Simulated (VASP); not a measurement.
Ga3As2P, 6 atoms in the cell. Symmetry: P3m1, No. 156, trigonal system. Conventional cell: a = 3.957 Å, b = 3.957 Å, c = 9.682 Å, α = 90.00°, β = 90.00°, γ = 120.00°. P (site symmetry 3m) has 4 Ga at 2.36 to 2.40 Å within 3.1 Å. Within 3.2 Å of As (site symmetry 3m) lie 4 Ga at 2.43 to 2.45 Å. Within 3.2 Å of As (site symmetry 3m) lie 4 Ga at 2.43 to 2.45 Å. Within 3.2 Å of Ga (site symmetry 3m) lie 3 P at 2.40 Å and 1 As at 2.45 Å. Ga (site symmetry 3m) has 4 As at 2.43 to 2.45 Å within 3.2 Å. Within 3.1 Å of Ga (site symmetry 3m) lie 1 P at 2.36 Å and 3 As at 2.43 Å. 

```yaml
Program: VASP 6.6.1
Task: single point
Functional: r2SCAN
Potentials_or_basis: VASP PAW PBE potentials, release 64 (P, As, Ga_d)
Cutoff: 520 eV
k_mesh: 12 × 12 × 4
Occupations: gaussian, width 0.01 eV
Spin: no spin polarisation
Dipole_correction: no
Further_INCAR_settings: ALGO = Normal; EDIFF = 1e-06; NBANDS = 36
```

Potentials or basis: VASP PAW PBE potentials, release 64 (P, As, Ga_d).

Command:

```console
$ cat potpaw_PBE.64/P/POTCAR potpaw_PBE.64/As/POTCAR potpaw_PBE.64/Ga_d/POTCAR > POTCAR
$ cp INCAR.step1 INCAR
$ mpirun -np 1 vasp_std > vasp.out
$ cp INCAR.step2 INCAR
$ mpirun -np 1 vasp_std > vasp.out
```

Hardware: 1 thread of Intel(R) Xeon(R) 6975P-C (Granite Rapids), with other jobs on the host.

Question: How long does it take, and how much memory?

Answer: Run time: 9.5 min on 1 thread of Intel(R) Xeon(R) 6975P-C (Granite Rapids), with other jobs on the host, peak memory 0.46 GiB. Counts: k points 69.
